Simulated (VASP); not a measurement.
# ZrGa3 (I4/mmm) in VASP: single point with LDA

Aim: the single point of ZrGa3 with LDA.

Everything below comes from runs of VASP 6.6.1. Logs are shortened: lines on timing, memory, paths and dates and some standing lists are left out, and cuts for length are marked.

### Step 1. The cell of the first run

It takes space group I4/mmm (No. 139, tetragonal). Conventional cell: a = 4.023 Å, b = 4.023 Å, c = 8.844 Å, α = 90.00°, β = 90.00°, γ = 90.00°. Within 3.7 Å of Zr (site symmetry 4/mmm) lie 12 Ga at 2.84 to 2.99 Å. Within 3.7 Å of Ga (site symmetry 4/mmm) lie 4 Zr at 2.84 Å and 8 Ga at 2.99 Å. Within 3.7 Å of Ga (site symmetry -4m2) lie 8 Ga at 2.84 to 2.99 Å and 4 Zr at 2.99 Å.

### Step 2. Single point, LDA (17.89 Å³/atom)

INCAR

```
SYSTEM = ZrGa3
PREC = Accurate
ENCUT = 520
EDIFF = 1E-6
ISMEAR = -1
SIGMA = 0.03
LREAL = .FALSE.
LASPH = .TRUE.
NELM = 60
ALGO = Normal
ISIF = 2
LWAVE = .FALSE.
LCHARG = .FALSE.
GGA = CA
NBANDS = 34
```

KPOINTS

```
Automatic mesh
0
G
  12 12 12
  0 0 0
```

POSCAR

```
ZrGa3
1.0
   -2.0116279963      2.0116279963      4.4219342180
    2.0116279963     -2.0116279963      4.4219342180
    2.0116279963      2.0116279963     -4.4219342180
Zr Ga
1 3
Direct
    0.0000000000      0.0000000000      0.0000000000
    0.5000000000      0.5000000000      0.0000000000
    0.7500000000      0.2500000000      0.5000000000
    0.2500000000      0.7500000000      0.5000000000
```

Potentials or basis: VASP PAW LDA potentials, release 64 (Zr_sv, Ga_d).

Run with:

```bash
> cat potpaw_LDA.64/Zr_sv/POTCAR potpaw_LDA.64/Ga_d/POTCAR > POTCAR
> mpirun -np 1 vasp_std > vasp.out
```

OUTCAR:

```text
SYSTEM = ZrGa3
   PREC = Accurate
   ENCUT = 520
   EDIFF = 1E-6
   ISMEAR = -1
   LREAL = .FALSE.
   LASPH = .TRUE.
   NELM = 60
   ISIF = 2
   GGA = CA

 ion  position               nearest neighbor table
   1  0.000  0.000  0.000-   2 2.84   2 2.84   2 2.84   2 2.84   4 2.99   3 2.99   4 2.99   3 2.99
                             3 2.99   3 2.99   4 2.99   4 2.99
   2  0.500  0.500  0.000-   1 2.84   1 2.84   1 2.84   1 2.84
   3  0.750  0.250  0.500-   4 2.84   4 2.84   4 2.84   4 2.84   1 2.99   1 2.99   1 2.99   1 2.99

   4  0.250  0.750  0.500-   3 2.84   3 2.84   3 2.84   3 2.84   1 2.99   1 2.99   1 2.99   1 2.99

  LATTYP: Found a body centered tetragonal cell.
 ALAT       =     4.0232559926
 C/A-ratio  =     2.1981868547

  Lattice vectors:

 A1 = (  -2.0116279963,   2.0116279963,   4.4219342180)
 A2 = (   2.0116279963,  -2.0116279963,   4.4219342180)
 A3 = (   2.0116279963,   2.0116279963,  -4.4219342180)

Analysis of symmetry for initial positions (statically):
=====================================================================
 Subroutine PRICEL returns:
 Original cell was already a primitive cell.

 Routine SETGRP: Setting up the symmetry group for a
 body centered tetragonal supercell.

 Subroutine GETGRP returns: Found 16 space group operations
 (whereof 16 operations were pure point group operations)
 out of a pool of 16 trial point group operations.

The static configuration has the point symmetry D_4h.

Analysis of symmetry for dynamics (positions and initial velocities):
=====================================================================
 Subroutine PRICEL returns:
 Original cell was already a primitive cell.

 Routine SETGRP: Setting up the symmetry group for a
 body centered tetragonal supercell.

 Subroutine GETGRP returns: Found 16 space group operations
 (whereof 16 operations were pure point group operations)
 out of a pool of 16 trial point group operations.

The dynamic configuration has the point symmetry D_4h.

 Subroutine INISYM returns: Found 16 space group operations
 (whereof 16 operations are pure point group operations),
 and found     1 'primitive' translations

----------------------------------------------------------------------------------------

                                     Primitive cell

  volume of cell :      71.5760

  direct lattice vectors                    reciprocal lattice vectors
    -2.011627996  2.011627996  4.421934218     0.000000000  0.248554902  0.113072691
     2.011627996 -2.011627996  4.421934218     0.248554902  0.000000000  0.113072691
     2.011627996  2.011627996 -4.421934218     0.248554902  0.248554902  0.000000000

  length of vectors
     5.258022120  5.258022120  5.258022120     0.273065876  0.273065876  0.351509714

  position of ions in fractional coordinates (direct lattice)
     0.000000000  0.000000000  0.000000000
     0.500000000  0.500000000  0.000000000
     0.750000000  0.250000000  0.500000000
     0.250000000  0.750000000  0.500000000

  ion indices of the primitive-cell ions
   primitive index   ion index
                 1           1
                 2           2
                 3           3
                 4           4

----------------------------------------------------------------------------------------

 KPOINTS: Automatic mesh

Automatic generation of k-mesh.
 Grid dimensions read from file:
 generate k-points for:   12   12   12

 Generating k-lattice:

  Cartesian coordinates                     Fractional coordinates (reciprocal lattice)
     0.000000000  0.020712909  0.009422724     0.083333333 -0.000000000  0.000000000
     0.020712909  0.000000000  0.009422724    -0.000000000  0.083333333  0.000000000
     0.020712909  0.020712909  0.000000000     0.000000000  0.000000000  0.083333333

  Length of vectors
     0.022755490  0.022755490  0.029292476

  Shift w.r.t. Gamma in fractional coordinates (k-lattice)
     0.000000000  0.000000000  0.000000000

 Subroutine IBZKPT returns following result:
 ===========================================

 Found    163 irreducible k-points:

 Following reciprocal coordinates:
            Coordinates               Weight
  0.000000  0.000000  0.000000      1.000000
  0.083333 -0.000000  0.000000      8.000000
  0.166667  0.000000  0.000000      8.000000
  0.250000 -0.000000  0.000000      8.000000
  0.333333  0.000000  0.000000      8.000000
  0.416667 -0.000000  0.000000      8.000000
[... 16 lines left out ...]
  0.500000  0.166667  0.000000     16.000000
 -0.416667  0.166667 -0.000000     16.000000
 [... further k-points ...]
   k-points           NKPTS =    163   k-points in BZ     NKDIM =    163   number of bands    NBANDS=     34
   number of dos      NEDOS =    301   number of ions     NIONS =      4
   total plane-waves  NPLWV =  64000
   dimension x,y,z NGX =    40 NGY =   40 NGZ =   40
   dimension x,y,z NGXF=    80 NGYF=   80 NGZF=   80
   ions per type =               1   3
   NGX,Y,Z   is equivalent  to a cutoff of  12.65, 12.65, 12.65 a.u.
   NGXF,Y,Z  is equivalent  to a cutoff of  25.29, 25.29, 25.29 a.u.
 SYSTEM =  ZrGa3
   PREC   = accura    normal or accurate (medium, high low for compatibility)
   ISTART =      0    job   : 0-new  1-cont  2-samecut
   ICHARG =      2    charge: 1-file 2-atom 10-const
   ISPIN  =      1    spin polarized calculation?
   LNONCOLLINEAR =      F non collinear calculations
   LSORBIT =      F    spin-orbit coupling
   LASPH  =      T    aspherical Exc in radial PAW
   ENCUT  =  520.0 eV  38.22 Ry    6.18 a.u.   9.78  9.78  9.78*2*pi/ulx,y,z
   NELM   =     60;   NELMIN=  2; NELMDL= -5     # of ELM steps
   EDIFF  = 0.1E-05   stopping-criterion for ELM
   LREAL  =      F    real-space projection
   EDIFFG = 0.1E-04   stopping-criterion for IOM
   NSW    =      0    number of steps for IOM
   IBRION =     -1    ionic relax: 0-MD 1-quasi-New 2-CG
   NFREE  =      0    steps in history (QN), initial steepest desc. (CG)
   ISIF   =      2    stress and relaxation
   ISYM   =      2    0-nonsym 1-usesym 2-fastsym
   POTIM  = 0.5000    time-step for ionic-motion
   TEBEG  =    0.0;   TEEND  =   0.0 temperature during run
   PSTRESS=    0.0 pullay stress
   NELECT =      51.0000    total number of electrons
   NUPDOWN=      -1.0000    fix difference up-down
   EMIN   =  10.00;   EMAX   =-10.00  energy-range for DOS
   EFERMI =   0.00;   METHOD = LEGACY
   ISMEAR =    -1;   SIGMA  =   0.03  broadening in eV -4-tet -1-fermi 0-gaus
   EFERMI_NEDOS =   21; number of points for ismear=-14 and -15
   IALGO  =     38    algorithm
   IMIX   =      4    mixing-type and parameters
     AMIX     =   0.40;   BMIX     =  1.00
     AMIX_MAG =   1.60;   BMIX_MAG =  1.00
  volume/ion in A,a.u.               =      17.89       120.75
  Fermi-wavevector in a.u.,A,eV,Ry     =   1.462208  2.763172 29.089948  2.138051
  Thomas-Fermi vector in A             =   2.578448
   LORBIT       =      0    0 simple, 1 ext, 2 COOP (PROOUT), +10 PAW based schemes
   GGA     = CA    functional components
   LHFCALC =     F    Hartree Fock is set to
   AEXX    =    0.0000 exact exchange contribution
   IVDW    =     0    specifies the selected vdW correction
   LEPSILON=     F    determine dielectric tensor
   LRPA    =     F    only Hartree local field effects (RPA)
 non-spin polarized calculation
  energy-cutoff  :      520.00
  volume of cell :       71.58
 maximum number of plane-waves:      1961
   NGX = 19   NGY = 19   NGZ = 19

 number of electron      50.9999990 magnetization

 Free energy of the ion-electron system (eV)
  ---------------------------------------------------
  ext. energy  EPLUGINS =         0.00000000
  ---------------------------------------------------
  free energy    TOTEN  =       -22.03655065 eV

  energy without entropy =      -22.03245808  energy(sigma->0) =      -22.03450437

 E-fermi :   7.1233     XC(G=0): -11.8832

 val. band max:        7.1224122928   @ k =  -0.4167   0.5000   0.2500
 cond. band min:       7.1249408930   @ k =   0.0833  -0.0000   0.0000
 fundamental gap:      0.0025286002
 Fermi energy:         7.1232718843

 k-point     1 :       0.0000    0.0000    0.0000
  band No.  band energies     occupation
      1     -41.3195      2.00000
      2     -19.5491      2.00000
      3     -19.5491      2.00000
      4     -19.4870      2.00000
      5      -7.7179      2.00000
      6      -7.6416      2.00000
[... 26 lines left out ...]
     33      12.0944      0.00000
     34      13.2363      0.00000

 k-point     2 :       0.0833   -0.0000    0.0000
  band No.  band energies     occupation
      1     -41.3193      2.00000
      2     -19.5542      2.00000
      3     -19.5490      2.00000
      4     -19.4869      2.00000
      5      -7.7103      2.00000
      6      -7.6397      2.00000
[... 26 lines left out ...]
     33      12.5502      0.00000
     34      13.6244      0.00000

 k-point     3 :       0.1667    0.0000    0.0000
  band No.  band energies     occupation
      1     -41.3187      2.00000
      2     -19.5679      2.00000
      3     -19.5486      2.00000
      4     -19.4866      2.00000
      5      -7.6883      2.00000
      6      -7.6364      2.00000
[... 26 lines left out ...]
     33      12.9718      0.00000
     34      14.3114      0.00000
[... 704 lines left out ...]
 k-point    23 :       0.5000    0.1667    0.0000
  band No.  band energies     occupation
      1     -41.3158      2.00000
      2     -19.6201      2.00000
      3     -19.5627      2.00000
      4     -19.4836      2.00000
      5      -7.6224      2.00000
      6      -7.6163      2.00000
[... 26 lines left out ...]
     33      13.3777      0.00000
     34      14.2783      0.00000

 k-point    24 :      -0.4167    0.1667   -0.0000
  band No.  band energies     occupation
      1     -41.3160      2.00000
      2     -19.6154      2.00000
      3     -19.5630      2.00000
      4     -19.4832      2.00000
      5      -7.6223      2.00000
      6      -7.6119      2.00000
[... 26 lines left out ...]
     33      13.6038      0.00000
     34      14.2343      0.00000

 [... further k-points ...]

------------------------ aborting loop because EDIFF is reached ----------------------------------------

  FORCE on cell =-STRESS in cart. coord.  units (eV):
  Direction    XX          YY          ZZ          XY          YZ          ZX
  --------------------------------------------------------------------------------------
  -------------------------------------------------------------------------------------
  Total       -5.0604665     -5.0604665     -1.1292547      0.0000000     -0.0000000     -0.0000000
  in kB     -113.2748568   -113.2748568    -25.2775443      0.0000000     -0.0000000     -0.0000000
  external PRESSURE =     -83.9424193 kB  Pullay stress =       0.0000000 kB

 VOLUME and BASIS-vectors are now :
 -----------------------------------------------------------------------------
  energy-cutoff  :      520.00
  volume of cell :       71.58
      direct lattice vectors                 reciprocal lattice vectors
    -2.011627996  2.011627996  4.421934218     0.000000000  0.248554902  0.113072691
     2.011627996 -2.011627996  4.421934218     0.248554902  0.000000000  0.113072691
     2.011627996  2.011627996 -4.421934218     0.248554902  0.248554902  0.000000000

 POSITION                                       TOTAL-FORCE (eV/Angst)
 -----------------------------------------------------------------------------------
      0.00000      0.00000      0.00000        -0.000000      0.000000     -0.000000
      0.00000      0.00000      4.42193        -0.000000      0.000000     -0.000000
     -0.00000      2.01163      2.21097         0.000000     -0.000000     -0.000000
      2.01163     -0.00000      2.21097        -0.000000      0.000000      0.000000
 -----------------------------------------------------------------------------------
    total drift:                               -0.000000     -0.000000      0.000000

  FREE ENERGIE OF THE ION-ELECTRON SYSTEM (eV)
  ---------------------------------------------------
  free  energy   TOTEN  =       -22.0365506520 eV

  energy  without entropy=      -22.0324580824  energy(sigma->0) =      -22.03450437
```

Run time: 6.9 min. Hardware: 1 thread of Intel Xeon 8481C, shared host; peak memory 0.45 GiB.

What came out:

- Free energy: -22.0366 eV
- Pressure: -8.4 GPa
- Band gap on the k mesh: zero (an odd number of electrons rules out a gap without spin polarisation)

Stress tensor (GPa, compression positive):
```
-11.33   0.00   0.00
  0.00 -11.33   0.00
  0.00   0.00  -2.53
```

Caveat: the stress differs along the axes, from -11 to -3 GPa.
